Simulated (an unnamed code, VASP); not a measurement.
**AlGa3N4: VASP beside the unnamed code**

```
Al Ga N
1.0
     5.84428    0.02952    0.00725
     0.02952    5.83282    0.12971
     0.00725    0.12971    5.86217
Al Ga N
2 6 8
Direct
  0.78801 0.37640 0.37912
  0.04581 0.91258 0.11156
  0.32651 0.27522 0.71661
  0.55533 0.97262 0.33028
  0.05279 0.78171 0.53421
  0.73993 0.09708 0.92671
  0.27796 0.40478 0.17247
  0.97601 0.48867 0.89646
  0.54087 0.64253 0.69288
  0.26142 0.71787 0.33754
  0.85827 0.03779 0.30248
  0.36174 0.12622 0.01124
  0.59375 0.21111 0.56758
  0.49978 0.74689 0.84170
  0.03901 0.40811 0.63158
  0.73309 0.46659 0.06900
```

Alike in both runs: task single point; functional PBEsol; k mesh 3 × 3 × 3; occupations fermi-dirac, width 0.2361 eV; no spin polarisation.

```csv
,VASP,unnamed code
version,VASP 6.6.1,unnamed code
potentials or method,"VASP PAW PBE potentials, release 64 (Al, Ga_d, N)","scalar-relativistic, plane waves, PAW"
plane-wave cutoff (eV),520,420
valence electrons in the cell,124,124
```

VASP gave:

```
gap on the k mesh at the Fermi level (eV) : none
rms of the force components (eV/Å)        : 2.131
```

Question: Which values does the unnamed code return?

Answer: gap on the k mesh at the Fermi level (eV): none; rms of the force components (eV/Å): 2.052.

VASP's potentials were made for PBE, not for PBEsol. Atom by atom the forces differ by 0.339 eV/Å (rms over components). A gap of «none» marks a metal or a gap that the smearing closes.

Noted on VASP's run: the standard files for N, O and F lose accuracy on very short bonds.

Run times:

- unnamed code: 16 s of wall time on 2 threads of an AMD EPYC 7R13 (Zen 3), started by `dft run input.yaml --threads 2 --pin off --max-ram 5120MiB --backend cpu --events-out ev --progress --plain --runs-dir out`.

Each time is that of a single run on a shared host, so it is rough. A run may also have computed things that aren't shown. The unnamed code was a development build. These times show the scale of the cost.
